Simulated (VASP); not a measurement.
# Se (P3_121) in VASP: settings compared, part 2 of 2

VASP 6.6.1. The steps go on from the part before.

### 3 Single point, LDA

This run uses another cell than the first one, of 23.10 Å³/atom.

Input file INCAR:

```
SYSTEM = Se
PREC = Accurate
ENCUT = 500
EDIFF = 1E-6
ISMEAR = -1
SIGMA = 0.02
LREAL = .False.
LASPH = .True.
NELM = 120
ALGO = Normal
ISIF = 2
LWAVE = .False.
LCHARG = .False.
GGA = CA
NBANDS = 16
GGA_COMPAT = .False.
```

Input file KPOINTS:

```
regular mesh
0
Gamma
  6 6 4
  0 0 0
```

Input file POSCAR:

```
Se
1.0
    3.9565804491      0.0000000000      0.0000000000
   -1.9782902245      3.4264991810      0.0000000000
    0.0000000000      0.0000000000      5.1119936629
Se
3
Direct
    0.2546004896      0.0000000000      0.3333333333
    0.0000000000      0.2546004896      0.6666666667
    0.7453995104      0.7453995104      0.0000000000
```

Potentials or basis: VASP PAW LDA potentials, release 64 (Se).

Started as:

```bash
$ cat potpaw_LDA.64/Se/POTCAR > POTCAR
$ mpirun -np 1 vasp_std > vasp.out
```

OUTCAR:

```text
SYSTEM = Se
   PREC = Accurate
   ENCUT = 500
   EDIFF = 1E-6
   ISMEAR = -1
   LREAL = .False.
   LASPH = .True.
   NELM = 120
   ISIF = 2
   GGA = CA

 ion  position               nearest neighbor table
   1  0.255  0.000  0.333-   3 2.44   2 2.44
   2  0.000  0.255  0.667-   3 2.44   1 2.44
   3  0.745  0.745  0.000-   2 2.44   1 2.44

  LATTYP: Found a hexagonal cell.
 ALAT       =     3.9565804491
 C/A-ratio  =     1.2920231823

  Lattice vectors:

 A1 = (   3.9565804491,   0.0000000000,   0.0000000000)
 A2 = (  -1.9782902245,   3.4264991810,   0.0000000000)
 A3 = (   0.0000000000,   0.0000000000,   5.1119936629)

Analysis of symmetry for initial positions (statically):
=====================================================================
 Subroutine PRICEL returns:
 Original cell was already a primitive cell.

 Routine SETGRP: Setting up the symmetry group for a
 hexagonal supercell.

 Subroutine GETGRP returns: Found  6 space group operations
 (whereof  2 operations were pure point group operations)
 out of a pool of 24 trial point group operations.

The static configuration has the point symmetry C_2 .
 The point group associated with its full space group is D_3 .

Analysis of symmetry for dynamics (positions and initial velocities):
=====================================================================
 Subroutine PRICEL returns:
 Original cell was already a primitive cell.

 Routine SETGRP: Setting up the symmetry group for a
 hexagonal supercell.

 Subroutine GETGRP returns: Found  6 space group operations
 (whereof  2 operations were pure point group operations)
 out of a pool of 24 trial point group operations.

The dynamic configuration has the point symmetry C_2 .
 The point group associated with its full space group is D_3 .

 Subroutine INISYM returns: Found  6 space group operations
 (whereof  2 operations are pure point group operations),
 and found     1 'primitive' translations

----------------------------------------------------------------------------------------

                                     Primitive cell

  volume of cell :      69.3044

  direct lattice vectors                    reciprocal lattice vectors
     3.956580449  0.000000000  0.000000000     0.252743502  0.145921529  0.000000000
    -1.978290225  3.426499181  0.000000000     0.000000000  0.291843058  0.000000000
     0.000000000  0.000000000  5.111993663     0.000000000  0.000000000  0.195618396

  length of vectors
     3.956580449  3.956580449  5.111993663     0.291843058  0.291843058  0.195618396

  position of ions in fractional coordinates (direct lattice)
     0.254600490  0.000000000  0.333333333
     0.000000000  0.254600490  0.666666667
     0.745399510  0.745399510  0.000000000

  ion indices of the primitive-cell ions
   primitive index   ion index
                 1           1
                 2           2
                 3           3

----------------------------------------------------------------------------------------

 KPOINTS: regular mesh

Automatic generation of k-mesh.
 Grid dimensions read from file:
 generate k-points for:    6    6    4

 Generating k-lattice:

  Cartesian coordinates                     Fractional coordinates (reciprocal lattice)
     0.042123917  0.024320255  0.000000000     0.166666667  0.000000000  0.000000000
     0.000000000  0.048640510  0.000000000     0.000000000  0.166666667  0.000000000
     0.000000000  0.000000000  0.048904599     0.000000000  0.000000000  0.250000000

  Length of vectors
     0.048640510  0.048640510  0.048904599

  Shift w.r.t. Gamma in fractional coordinates (k-lattice)
     0.000000000  0.000000000  0.000000000

 Subroutine IBZKPT returns following result:
 ===========================================

 Found     24 irreducible k-points:

 Following reciprocal coordinates:
            Coordinates               Weight
  0.000000  0.000000  0.000000      1.000000
  0.166667  0.000000  0.000000      6.000000
  0.333333  0.000000  0.000000      6.000000
  0.500000  0.000000  0.000000      3.000000
  0.166667  0.166667  0.000000      6.000000
  0.333333  0.166667  0.000000     12.000000
[... 16 lines left out ...]
  0.333333  0.166667  0.500000     12.000000
  0.333333  0.333333  0.500000      2.000000
   k-points           NKPTS =     24   k-points in BZ     NKDIM =     24   number of bands    NBANDS=     16
   number of dos      NEDOS =    301   number of ions     NIONS =      3
   total plane-waves  NPLWV =  36000
   dimension x,y,z NGX =    30 NGY =   30 NGZ =   40
   dimension x,y,z NGXF=    60 NGYF=   60 NGZF=   80
   ions per type =               3
   NGX,Y,Z   is equivalent  to a cutoff of  12.61, 12.61, 13.01 a.u.
   NGXF,Y,Z  is equivalent  to a cutoff of  25.21, 25.21, 26.02 a.u.
 SYSTEM =  Se
   PREC   = accura    normal or accurate (medium, high low for compatibility)
   ISTART =      0    job   : 0-new  1-cont  2-samecut
   ICHARG =      2    charge: 1-file 2-atom 10-const
   ISPIN  =      1    spin polarized calculation?
   LNONCOLLINEAR =      F non collinear calculations
   LSORBIT =      F    spin-orbit coupling
   LASPH  =      T    aspherical Exc in radial PAW
   ENCUT  =  500.0 eV  36.75 Ry    6.06 a.u.   7.21  7.21  9.32*2*pi/ulx,y,z
   NELM   =    120;   NELMIN=  2; NELMDL= -5     # of ELM steps
   EDIFF  = 0.1E-05   stopping-criterion for ELM
   LREAL  =      F    real-space projection
[... 7 lines left out ...]
   TEBEG  =    0.0;   TEEND  =   0.0 temperature during run
   PSTRESS=    0.0 pullay stress
   NELECT =      18.0000    total number of electrons
   NUPDOWN=      -1.0000    fix difference up-down
   EMIN   =  10.00;   EMAX   =-10.00  energy-range for DOS
   EFERMI =   0.00;   METHOD = LEGACY
   ISMEAR =    -1;   SIGMA  =   0.02  broadening in eV -4-tet -1-fermi 0-gaus
   EFERMI_NEDOS =   21; number of points for ismear=-14 and -15
   IALGO  =     38    algorithm
   IMIX   =      4    mixing-type and parameters
     AMIX     =   0.40;   BMIX     =  1.00
     AMIX_MAG =   1.60;   BMIX_MAG =  1.00
  volume/ion in A,a.u.               =      23.10       155.90
  Fermi-wavevector in a.u.,A,eV,Ry     =   1.044509  1.973835 14.843932  1.090998
  Thomas-Fermi vector in A             =   2.179264
   LORBIT       =      0    0 simple, 1 ext, 2 COOP (PROOUT), +10 PAW based schemes
   GGA     = CA    functional components
   LHFCALC =     F    Hartree Fock is set to
   AEXX    =    0.0000 exact exchange contribution
   IVDW    =     0    specifies the selected vdW correction
   LEPSILON=     F    determine dielectric tensor
   LRPA    =     F    only Hartree local field effects (RPA)
 non-spin polarized calculation
  energy-cutoff  :      500.00
  volume of cell :       69.30
 maximum number of plane-waves:      1780
 NGX is ok and might be reduce to    30

 number of electron      18.0000001 magnetization

 Free energy of the ion-electron system (eV)
  ---------------------------------------------------
  ext. energy  EPLUGINS =         0.00000000
  ---------------------------------------------------
  free energy    TOTEN  =       -12.47294425 eV

  energy without entropy =      -12.47293689  energy(sigma->0) =      -12.47294057

 E-fermi :   4.5725     XC(G=0):  -9.9938

 val. band max:        4.4154821271   @ k =   0.3333   0.3333   0.5000
 cond. band min:       4.7156336167   @ k =   0.3333   0.3333   0.5000
 fundamental gap:      0.3001514896
 Fermi energy:         4.5724943745

 k-point     1 :       0.0000    0.0000    0.0000
  band No.  band energies     occupation
      1     -11.9483      2.00000
      2      -7.7403      2.00000
      3      -7.7403      2.00000
      4       0.6288      2.00000
      5       0.9624      2.00000
      6       0.9624      2.00000
[... 8 lines left out ...]
     15      11.3946      0.00000
     16      12.6054      0.00000
[... 419 lines left out ...]
 k-point    24 :       0.3333    0.3333    0.5000
  band No.  band energies     occupation
      1      -9.7951      2.00000
      2      -9.7951      2.00000
      3      -7.1946      2.00000
      4      -1.8545      2.00000
      5      -1.5063      2.00000
      6      -1.5063      2.00000
[... 8 lines left out ...]
     15      12.7074      0.00000
     16      13.2502      0.00000

------------------------ aborting loop because EDIFF is reached ----------------------------------------

  FORCE on cell =-STRESS in cart. coord.  units (eV):
  Direction    XX          YY          ZZ          XY          YZ          ZX
  --------------------------------------------------------------------------------------
  -------------------------------------------------------------------------------------
  Total        0.0716236      0.0716236      0.1462691      0.0000000     -0.0000000      0.0000000
  in kB        1.6557925      1.6557925      3.3814437      0.0000000     -0.0000000      0.0000000
  external PRESSURE =       2.2310096 kB  Pullay stress =       0.0000000 kB

 VOLUME and BASIS-vectors are now :
 -----------------------------------------------------------------------------
  energy-cutoff  :      500.00
  volume of cell :       69.30
      direct lattice vectors                 reciprocal lattice vectors
     3.956580449  0.000000000  0.000000000     0.252743502  0.145921529  0.000000000
    -1.978290225  3.426499181  0.000000000     0.000000000  0.291843058  0.000000000
     0.000000000  0.000000000  5.111993663     0.000000000  0.000000000  0.195618396

 POSITION                                       TOTAL-FORCE (eV/Angst)
 -----------------------------------------------------------------------------------
      1.00735      0.00000      1.70400         0.039028     -0.000000      0.000000
     -0.50367      0.87239      3.40800        -0.019514      0.033799     -0.000000
      1.47462      2.55411      0.00000        -0.019514     -0.033799     -0.000000
 -----------------------------------------------------------------------------------
    total drift:                               -0.000000     -0.000000      0.000000

  FREE ENERGIE OF THE ION-ELECTRON SYSTEM (eV)
  ---------------------------------------------------
  free  energy   TOTEN  =       -12.4729442527 eV

  energy  without entropy=      -12.4729368933  energy(sigma->0) =      -12.47294057
```

OSZICAR:

```text
N       E                     dE             d eps       ncg     rms          rms(c)
DAV:   1     0.735464719752E+02    0.73546E+02   -0.72401E+03   768   0.923E+02
DAV:   2    -0.809205042224E+01   -0.81639E+02   -0.77824E+02  1024   0.155E+02
DAV:   3    -0.125338840390E+02   -0.44418E+01   -0.44226E+01   928   0.405E+01
DAV:   4    -0.125616271177E+02   -0.27743E-01   -0.27739E-01  1048   0.373E+00
DAV:   5    -0.125618015295E+02   -0.17441E-03   -0.17441E-03   960   0.281E-01    0.765E+00
DAV:   6    -0.124973384074E+02    0.64463E-01   -0.29463E-02   928   0.106E+00    0.467E+00
DAV:   7    -0.124738050162E+02    0.23533E-01   -0.57772E-02   896   0.142E+00    0.185E-01
DAV:   8    -0.124729255417E+02    0.87947E-03   -0.82551E-03   904   0.553E-01    0.110E-01
DAV:   9    -0.124729497876E+02   -0.24246E-04   -0.23168E-04  1056   0.994E-02    0.307E-02
DAV:  10    -0.124729438356E+02    0.59521E-05   -0.25567E-05   968   0.322E-02    0.587E-03
DAV:  11    -0.124729442527E+02   -0.41713E-06   -0.48713E-06  1000   0.123E-02
   1 F= -.12472944E+02 E0= -.12472941E+02  d E =-.735941E-05
```

stdout:

```text
POSCAR found type information on POSCAR Se
 POSCAR found :  1 types and       3 ions
 scaLAPACK will be used
 LDA part: xc-table for (Slater(with rela. corr.)+CA(PZ))
 , standard interpolation
 POSCAR, INCAR and KPOINTS ok, starting setup
 FFT: planning ... GRIDC
 FFT: planning ... GRID_SOFT
 FFT: planning ... GRID
 WAVECAR not read
 entering main loop
```

Wall time 16 s (1 thread of Intel Xeon 8481C, shared host); peak memory 0.16 GiB.

What came out:

```yaml
Free_energy: -12.4729 eV
Pressure: 0.2 GPa
Largest_force: 0.039 eV/Å
Band_gap_on_the_k_mesh: 0.30 eV
```

Forces on the atoms (eV/Å):
```
Se   0.039  0.000  0.000
Se  -0.020  0.034  0.000
Se  -0.020 -0.034  0.000
```

Levels at points of the mesh, in eV from the valence-band top:
```tsv
k point	band 7	band 8	band 9	band 10	band 11	band 12
(0.00, 0.00, 0.00)	-1.99	-1.99	-0.70	1.33	1.33	1.98
(0.50, 0.00, 0.00)	-3.99	-1.48	-1.02	1.24	1.43	3.93
(0.00, 0.00, 0.50)	-1.52	-1.36	-1.36	0.73	0.73	0.74
(0.50, 0.00, 0.50)	-2.74	-2.26	-0.18	1.12	2.39	2.99
```

A k mesh can miss the band edges.
